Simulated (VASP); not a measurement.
# SiC in VASP: notebook

Runs on SiC. Level: r2SCAN. Tasks: single point.

All numbers are computed with VASP 6.6.1; they aren't measurements. Logs are shortened: lines on timing, memory, paths and dates and some standing lists are left out, and cuts for length are marked.

## Step 1: The cell of the first run

The cell holds a slab with vacuum, 2 atoms: a = 3.123 Å, b = 3.123 Å, c = 28.000 Å, α = 90.00°, β = 90.00°, γ = 120.00°.

## Step 2: Single point, r2SCAN

POSCAR reads:

```
SiC
1.0
    3.1230000000      0.0000000000      0.0000000000
   -1.5615000000      2.7045973360      0.0000000000
    0.0000000000      0.0000000000     28.0000000000
C Si
1 1
Direct
    0.3333333333      0.6666666667      0.5178571429
    0.6666666667      0.3333333333      0.4821428571
```

INCAR.step1 reads:

```
SYSTEM = SiC
ALGO = Normal
DIPOL = 0.5 0.5 0.500
EDIFF = 1E-5
ENCUT = 580
GGA = PE
GGA_COMPAT = .FALSE.
IDIPOL = 3
ISMEAR = 0
LASPH = .TRUE.
LCHARG = .FALSE.
LDIPOL = .TRUE.
LREAL = .FALSE.
LWAVE = .TRUE.
NBANDS = 11
NELM = 120
NELMDL = -8
PREC = Accurate
SIGMA = 0.02
```

INCAR.step2 reads:

```
SYSTEM = SiC
ALGO = Normal
DIPOL = 0.5 0.5 0.500
EDIFF = 1E-6
ENCUT = 580
GGA_COMPAT = .FALSE.
IDIPOL = 3
ISIF = 2
ISMEAR = 0
ISTART = 1
LASPH = .TRUE.
LCHARG = .TRUE.
LDIPOL = .TRUE.
LELF = .TRUE.
LMIXTAU = .TRUE.
LREAL = .FALSE.
LVACPOTAV = .TRUE.
LVHAR = .TRUE.
LWAVE = .FALSE.
METAGGA = R2SCAN
NBANDS = 11
NELM = 120
PREC = Accurate
SIGMA = 0.02
```

KPOINTS reads:

```
k-points
0
G
  9 9 1
  0 0 0
```

Potentials or basis: VASP PAW PBE potentials, release 64 (C, Si).

Started as:

```sh
$ cat potpaw_PBE.64/C/POTCAR potpaw_PBE.64/Si/POTCAR > POTCAR
$ cp INCAR.step1 INCAR
$ mpirun -np 1 vasp_std > vasp.out
$ cp INCAR.step2 INCAR
$ mpirun -np 1 vasp_std > vasp.out
```

OUTCAR:

```text
SYSTEM = SiC
   EDIFF = 1E-6
   ENCUT = 580
   ISIF = 2
   ISMEAR = 0
   ISTART = 1
   LASPH = .TRUE.
   LREAL = .FALSE.
   METAGGA = R2SCAN
   NELM = 120
   PREC = Accurate

 ion  position               nearest neighbor table
   1  0.333  0.667  0.518-   2 2.06   2 2.06   2 2.06
   2  0.667  0.333  0.482-   1 2.06   1 2.06   1 2.06

  LATTYP: Found a hexagonal cell.
 ALAT       =     3.1230000000
 C/A-ratio  =     8.9657380724

  Lattice vectors:

 A1 = (   3.1230000000,   0.0000000000,   0.0000000000)
 A2 = (  -1.5615000000,   2.7045973360,   0.0000000000)
 A3 = (   0.0000000000,   0.0000000000,  28.0000000000)

Analysis of symmetry for initial positions (statically):
=====================================================================
 Subroutine PRICEL returns:
 Original cell was already a primitive cell.

 Routine SETGRP: Setting up the symmetry group for a
 hexagonal supercell.

 Subroutine GETGRP returns: Found  6 space group operations
 (whereof  6 operations were pure point group operations)
 out of a pool of 24 trial point group operations.

The static configuration has the point symmetry C_3v.

Analysis of symmetry for dynamics (positions and initial velocities):
=====================================================================
 Subroutine PRICEL returns:
 Original cell was already a primitive cell.

 Routine SETGRP: Setting up the symmetry group for a
 hexagonal supercell.

 Subroutine GETGRP returns: Found  6 space group operations
 (whereof  6 operations were pure point group operations)
 out of a pool of 24 trial point group operations.

The dynamic configuration has the point symmetry C_3v.

 Subroutine INISYM returns: Found  6 space group operations
 (whereof  6 operations are pure point group operations),
 and found     1 'primitive' translations

----------------------------------------------------------------------------------------

                                     Primitive cell

  volume of cell :     236.5008

  direct lattice vectors                    reciprocal lattice vectors
     3.123000000  0.000000000  0.000000000     0.320204931  0.184870403  0.000000000
    -1.561500000  2.704597336  0.000000000     0.000000000  0.369740806  0.000000000
     0.000000000  0.000000000 28.000000000     0.000000000  0.000000000  0.035714286

  length of vectors
     3.123000000  3.123000000 28.000000000     0.369740806  0.369740806  0.035714286

  position of ions in fractional coordinates (direct lattice)
     0.333333333  0.666666667  0.517857143
     0.666666667  0.333333333  0.482142857

  ion indices of the primitive-cell ions
   primitive index   ion index
                 1           1
                 2           2

----------------------------------------------------------------------------------------

 KPOINTS: k-points

Automatic generation of k-mesh.
 Grid dimensions read from file:
 generate k-points for:    9    9    1

 Generating k-lattice:

  Cartesian coordinates                     Fractional coordinates (reciprocal lattice)
     0.035578326  0.020541156  0.000000000     0.111111111 -0.000000000  0.000000000
     0.000000000  0.041082312  0.000000000     0.000000000  0.111111111  0.000000000
     0.000000000  0.000000000  0.035714286     0.000000000  0.000000000  1.000000000

  Length of vectors
     0.041082312  0.041082312  0.035714286

  Shift w.r.t. Gamma in fractional coordinates (k-lattice)
     0.000000000  0.000000000  0.000000000

 Subroutine IBZKPT returns following result:
 ===========================================

 Found     12 irreducible k-points:

 Following reciprocal coordinates:
            Coordinates               Weight
  0.000000  0.000000  0.000000      1.000000
  0.111111  0.000000  0.000000      6.000000
  0.222222  0.000000  0.000000      6.000000
  0.333333  0.000000  0.000000      6.000000
  0.444444  0.000000  0.000000      6.000000
  0.111111  0.111111  0.000000      6.000000
  0.222222  0.111111  0.000000     12.000000
  0.333333  0.111111  0.000000     12.000000
  0.444444  0.111111  0.000000      6.000000
  0.222222  0.222222  0.000000      6.000000
  0.333333  0.222222  0.000000     12.000000
  0.333333  0.333333  0.000000      2.000000
   k-points           NKPTS =     12   k-points in BZ     NKDIM =     12   number of bands    NBANDS=     11
   number of dos      NEDOS =    301   number of ions     NIONS =      2
   total plane-waves  NPLWV = 175616
   dimension x,y,z NGX =    28 NGY =   28 NGZ =  224
   dimension x,y,z NGXF=    56 NGYF=   56 NGZF=  448
   ions per type =               1   1
   NGX,Y,Z   is equivalent  to a cutoff of  14.91, 14.91, 13.30 a.u.
   NGXF,Y,Z  is equivalent  to a cutoff of  29.81, 29.81, 26.60 a.u.
 SYSTEM =  SiC
   PREC   = accura    normal or accurate (medium, high low for compatibility)
   ISTART =      1    job   : 0-new  1-cont  2-samecut
   ICHARG =      0    charge: 1-file 2-atom 10-const
   ISPIN  =      1    spin polarized calculation?
   LNONCOLLINEAR =      F non collinear calculations
   LSORBIT =      F    spin-orbit coupling
   LASPH  =      T    aspherical Exc in radial PAW
   ENCUT  =  580.0 eV  42.63 Ry    6.53 a.u.   6.13  6.13 54.98*2*pi/ulx,y,z
   NELM   =    120;   NELMIN=  2; NELMDL=  0     # of ELM steps
   EDIFF  = 0.1E-05   stopping-criterion for ELM
   LREAL  =      F    real-space projection
[... 7 lines left out ...]
   TEBEG  =    0.0;   TEEND  =   0.0 temperature during run
   PSTRESS=    0.0 pullay stress
   NELECT =       8.0000    total number of electrons
   NUPDOWN=      -1.0000    fix difference up-down
   EMIN   =  10.00;   EMAX   =-10.00  energy-range for DOS
   EFERMI =   0.00;   METHOD = LEGACY
   ISMEAR =     0;   SIGMA  =   0.02  broadening in eV -4-tet -1-fermi 0-gaus
   EFERMI_NEDOS =   21; number of points for ismear=-14 and -15
   IALGO  =     38    algorithm
   IMIX   =      4    mixing-type and parameters
     AMIX     =   0.40;   BMIX     =  1.00
     AMIX_MAG =   1.60;   BMIX_MAG =  1.00
  volume/ion in A,a.u.               =     118.25       797.99
  Fermi-wavevector in a.u.,A,eV,Ry     =   0.529453  1.000521  3.813989  0.280320
  Thomas-Fermi vector in A             =   1.551556
   LORBIT       =      0    0 simple, 1 ext, 2 COOP (PROOUT), +10 PAW based schemes
   METAGGA = R2SCAN    functional components
   LHFCALC =     F    Hartree Fock is set to
   AEXX    =    0.0000 exact exchange contribution
   IVDW    =     0    specifies the selected vdW correction
   LEPSILON=     F    determine dielectric tensor
   LRPA    =     F    only Hartree local field effects (RPA)
 non-spin polarized calculation
 Gauss-broadening in eV      SIGMA  =   0.02
  energy-cutoff  :      580.00
  volume of cell :      236.50
 maximum number of plane-waves:      7566
 NGX is ok and might be reduce to    28
   NGX = 13   NGY = 13   NGZ =109

 number of electron       8.0000000 magnetization

 dipolmoment           0.000000      0.000000      0.100082 electrons x Angstroem

 Free energy of the ion-electron system (eV)
  ---------------------------------------------------
  ext. energy  EPLUGINS =         0.00000000
  ---------------------------------------------------
  free energy    TOTEN  =       -14.85861719 eV

  energy without entropy =      -14.85861581  energy(sigma->0) =      -14.85861650

 E-fermi :  -3.5877     XC(G=0):  -1.6553

 val. band max:       -3.6368548593   @ k =   0.3333   0.3333   0.0000
 cond. band min:      -3.5345464399   @ k =   0.4444   0.0000   0.0000
 fundamental gap:      0.1023084194
 Fermi energy:        -3.5877120834

 k-point     1 :       0.0000    0.0000    0.0000
  band No.  band energies     occupation
      1     -17.2268      2.00000
      2      -9.2332      2.00000
      3      -3.4038      0.00000
      4      -3.1045      0.00000
      5      -3.1045      0.00000
      6       0.1707      0.00000
      7       0.6425      0.00000
      8       1.4952      0.00000
      9       2.2673      0.00000
     10       2.6729      0.00000
     11       2.8793      0.00000

 k-point     2 :       0.1111    0.0000    0.0000
  band No.  band energies     occupation
      1     -17.0158      2.00000
      2      -9.0456      2.00000
      3      -4.1629      2.00000
      4      -3.3774      0.00000
      5      -3.2141      0.00000
      6       0.4224      0.00000
      7       0.8959      0.00000
      8       1.7555      0.00000
      9       2.5236      0.00000
     10       2.8800      0.00000
     11       3.0972      0.00000

 k-point     3 :       0.2222    0.0000    0.0000
  band No.  band energies     occupation
      1     -16.3993      2.00000
      2      -8.5877      2.00000
      3      -6.0811      2.00000
      4      -3.9612      2.00000
      5      -2.9063      0.00000
      6       1.1206      0.00000
      7       1.5197      0.00000
      8       1.7160      0.00000
      9       2.4936      0.00000
     10       3.3085      0.00000
     11       3.5526      0.00000

 k-point     4 :       0.3333    0.0000    0.0000
  band No.  band energies     occupation
      1     -15.4503      2.00000
      2      -9.0246      2.00000
      3      -6.8344      2.00000
      4      -4.5037      2.00000
      5      -2.8254      0.00000
      6       0.2132      0.00000
      7       2.2534      0.00000
      8       2.7625      0.00000
      9       3.3800      0.00000
     10       4.0292      0.00000
     11       4.4593      0.00000
[... 71 lines left out ...]
 k-point    10 :       0.2222    0.2222    0.0000
  band No.  band energies     occupation
      1     -14.9284      2.00000
      2      -9.1809      2.00000
      3      -6.4327      2.00000
      4      -6.2393      2.00000
      5      -2.8145      0.00000
      6       0.7319      0.00000
      7       2.2182      0.00000
      8       3.2687      0.00000
      9       3.7066      0.00000
     10       4.5153      0.00000
     11       5.3200      0.00000

 k-point    11 :       0.3333    0.2222    0.0000
  band No.  band energies     occupation
      1     -14.0606      2.00000
      2     -10.1137      2.00000
      3      -7.2570      2.00000
      4      -5.2771      2.00000
      5      -3.3863      0.00000
      6       0.0194      0.00000
      7       2.3793      0.00000
      8       4.7733      0.00000
      9       5.2777      0.00000
     10       5.7007      0.00000
     11       6.1320      0.00000

 k-point    12 :       0.3333    0.3333    0.0000
  band No.  band energies     occupation
      1     -13.7046      2.00000
      2     -10.1358      2.00000
      3      -8.0623      2.00000
      4      -4.7135      2.00000
      5      -3.6369      1.99949
      6      -0.3645      0.00000
      7       2.2947      0.00000
      8       5.7340      0.00000
      9       6.5460      0.00000
     10       6.9718      0.00000
     11       7.1544      0.00000

------------------------ aborting loop because EDIFF is reached ----------------------------------------

  FORCE on cell =-STRESS in cart. coord.  units (eV):
  Direction    XX          YY          ZZ          XY          YZ          ZX
  --------------------------------------------------------------------------------------
  -------------------------------------------------------------------------------------
  Total       -2.2559073     -2.2559073     -6.0796005      0.0000000      0.0000000      0.0000000
  in kB      -15.2826689    -15.2826689    -41.1863206      0.0000000      0.0000000      0.0000000
  external PRESSURE =     -23.9172195 kB  Pullay stress =       0.0000000 kB

 VOLUME and BASIS-vectors are now :
 -----------------------------------------------------------------------------
  energy-cutoff  :      580.00
  volume of cell :      236.50
      direct lattice vectors                 reciprocal lattice vectors
     3.123000000  0.000000000  0.000000000     0.320204931  0.184870403  0.000000000
    -1.561500000  2.704597336  0.000000000     0.000000000  0.369740806  0.000000000
     0.000000000  0.000000000 28.000000000     0.000000000  0.000000000  0.035714286

 POSITION                                       TOTAL-FORCE (eV/Angst)
 -----------------------------------------------------------------------------------
     -0.00000      1.80306     14.50000         0.000000     -0.000000     -6.070311
      1.56150      0.90153     13.50000        -0.000000      0.000000      6.070311
 -----------------------------------------------------------------------------------
    total drift:                                0.000001     -0.000000     -0.000035

  FREE ENERGIE OF THE ION-ELECTRON SYSTEM (eV)
  ---------------------------------------------------
  free  energy   TOTEN  =       -14.8586171933 eV

  energy  without entropy=      -14.8586158150  energy(sigma->0) =      -14.85861650

 vacuum level on the upper side and lower side of the slab         2.265         0.121
```

It took 3.1 min on 1 thread of Intel Xeon 6975P-C (Granite Rapids), shared host; peak memory 0.46 GiB.

Results:

* Free energy: -14.8586 eV
* Largest force: 6.070 eV/Å
* Band gap on the k mesh: zero (bands 4 and 5 overlap by 0.60 eV)

Forces in eV/Å, atoms in the order of the input:
```
C    0.000  0.000 -6.070
Si   0.000  0.000  6.070
```

Caveat: the PAW data sets were made with another functional, which shifts forces and pressure a little.

## Step 3: Single point, r2SCAN

This run uses another cell than the first one.

POSCAR reads:

```
SiC
1.0
    3.1620000000      0.0000000000      0.0000000000
   -1.5810000000      2.7383723268      0.0000000000
    0.0000000000      0.0000000000     28.0000000000
C Si
1 1
Direct
    0.3333333333      0.6666666667      0.5051071429
    0.6666666667      0.3333333333      0.4948928571
```

INCAR.step1 reads:

```
PREC = Accurate ; ENCUT = 580
ISMEAR = 0 ; SIGMA = 0.02
LREAL = F ; LASPH = T
NELM = 120 ; LDIPOL = T
IDIPOL = 3 ; DIPOL = 0.5 0.5 0.500
NBANDS = 11 ; GGA = PE
ALGO = Normal ; EDIFF = 1E-5
LWAVE = T ; LCHARG = F
GGA_COMPAT = F ; NELMDL = -8
```

INCAR.step2 reads:

```
PREC = Accurate ; ENCUT = 580
EDIFF = 1E-6 ; ISMEAR = 0
SIGMA = 0.02 ; LREAL = F
LASPH = T ; NELM = 120
ALGO = Normal ; ISIF = 2
LWAVE = F ; LCHARG = F
LDIPOL = T ; IDIPOL = 3
DIPOL = 0.5 0.5 0.500 ; METAGGA = R2SCAN
LMIXTAU = T ; NBANDS = 11
ISTART = 1 ; GGA_COMPAT = F
```

KPOINTS reads:

```
regular mesh
0
Gamma
  9 9 1
```

Potentials or basis: VASP PAW PBE potentials, release 64 (C, Si).

Started as:

```sh
$ cat potpaw_PBE.64/C/POTCAR potpaw_PBE.64/Si/POTCAR > POTCAR
$ cp INCAR.step1 INCAR
$ mpirun -np 1 vasp_std > vasp.out
$ cp INCAR.step2 INCAR
$ mpirun -np 1 vasp_std > vasp.out
```

Wall time 2.9 min (1 thread of Intel Xeon 6975P-C (Granite Rapids), shared host); peak memory 0.45 GiB.

It converged, with:

* Free energy: -17.8546 eV
* Largest force: 1.828 eV/Å
* Band gap on the k mesh: 2.15 eV

Forces on the atoms (eV/Å):
```
C    0.000  0.000 -1.828
Si   0.000  0.000  1.828
```

Levels at points of the mesh, in eV from the valence-band top:
| k point | band 1 | band 2 | band 3 | band 4 | band 5 | band 6 | band 7 | band 8 |
| --- | --- | --- | --- | --- | --- | --- | --- | --- |
| (0.00, 0.00, 0.00) | -14.09 | -3.86 | -1.23 | -1.23 | 2.78 | 4.79 | 5.20 | 5.87 |

Caveat: the PAW data sets were made with another functional, which shifts forces and pressure a little.

The gap in the log of VASP goes by the Fermi energy; the results here count the filled bands.